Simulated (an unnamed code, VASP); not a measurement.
Two plane-wave programs on LiF

```xyz
2
Lattice="0.0000 1.9537 1.9537 1.9537 0.0000 1.9537 1.9537 1.9537 0.0000" Properties=species:S:1:pos:R:3 pbc="T T T"
Li    0.0000    0.0000    0.0000
F     1.9537    1.9537    1.9537
```

Alike in both runs: functional LDA; k mesh 10 × 10 × 10; occupations gaussian, width 0.02 eV; no spin polarisation.

The unnamed code relaxed the structure, and its values are those at the end. VASP's run is a single point on that final structure, the one shown.

|  | VASP | unnamed code |
| --- | --- | --- |
| version | VASP 6.6.1 | unnamed code |
| potentials or method | VASP PAW LDA potentials, release 64 (Li_sv, F), cutoff 750 eV | scalar-relativistic, plane waves, PAW |
| valence electrons in the cell | 10 | 10 |

The unnamed code gave:

* gap on the k mesh at the Fermi level (eV): 9.71
* least direct gap on the mesh (eV): 9.71
* pressure (GPa): 0.0

**Question.** Estimate VASP's values.

**Answer.** gap on the k mesh at the Fermi level (eV): 9.69; least direct gap on the mesh (eV): 9.69; pressure (GPa): -0.4.

LDA's correlation is that of Perdew and Zunger in VASP and of Perdew and Wang (1992) in the unnamed code.

Time and hardware:

- unnamed code: 0.55 s of wall time on 4 threads of an Intel Xeon Platinum 8488C (Sapphire Rapids), started by `dft run input.yaml --threads 4 --pin off --max-ram 12288MiB --backend cpu --events-out ev --progress --plain --runs-dir out`.

Each run was timed once on a host shared with other jobs, which can slow it. The unnamed code's time covers its whole relaxation, of 2 steps. The unnamed code was a development build.
